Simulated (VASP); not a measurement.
Wanted: the native input for a VASP 6.6.1 run.

```
Task                   : single point
Functional             : PBEsol
Potentials or basis    : VASP PAW PBE potentials, release 64 (Cm, Si)
Cutoff                 : 520 eV
k mesh                 : 8 × 8 × 8
Occupations            : gaussian, width 0.05 eV
Spin                   : collinear spin
Starting moments       : [7.51, 7.51, 0.0] μB
Dipole correction      : no
Further INCAR settings : ALGO = Normal; EDIFF = 1e-06; NBANDS = 31
```

The structure of Cm2Si lies in POSCAR:

```
Cm2Si
1.0
    0.0000000000      3.4083688787      3.3742851899
    3.4083688787      0.0000000000      3.3742851899
    3.4083688787      3.4083688787      0.0000000000
Cm Si
2 1
Direct
    0.2500000000      0.2500000000      0.2500000000
    0.7500000000      0.7500000000      0.7500000000
    0.0000000000      0.0000000000      0.0000000000
```

One way to write it, as run:

INCAR

```
  ALGO = Normal
  EDIFF = 1E-6
  ENCUT = 520
  GGA = PS
  ISIF = 2
  ISMEAR = 0
  ISPIN = 2
  LASPH = True
  LCHARG = True
  LELF = True
  LMAXMIX = 6
  LORBIT = 11
  LREAL = False
  LVHAR = True
  LWAVE = False
  MAGMOM = 7.51 7.51 0
  NBANDS = 31
  NELM = 150
  PREC = Accurate
  SIGMA = 0.05
```

KPOINTS

```
k-points
0
Gamma
  8 8 8
```

Potentials or basis: VASP PAW PBE potentials, release 64 (Cm, Si).

Run with:

```console
$ cat potpaw_PBE.64/Cm/POTCAR potpaw_PBE.64/Si/POTCAR > POTCAR
$ mpirun -np 1 vasp_std > vasp.out
```

Results of the run:

The pressure is -0.1 GPa. The net moment is 14.96 μB per cell and the site moments are Cm +6.97; Si -0.07 μB. The valence electrons inside the program's atomic spheres are Cm 16.27; Si 1.71.

Caveat: the magnetic or orbital state may not be the lowest; the PAW data sets were made with another functional, which shifts forces and pressure a little.

Run time: 3.4 min on 1 thread of Intel(R) Xeon(R) 6975P-C (Granite Rapids) (shared host), peak memory 0.41 GiB.
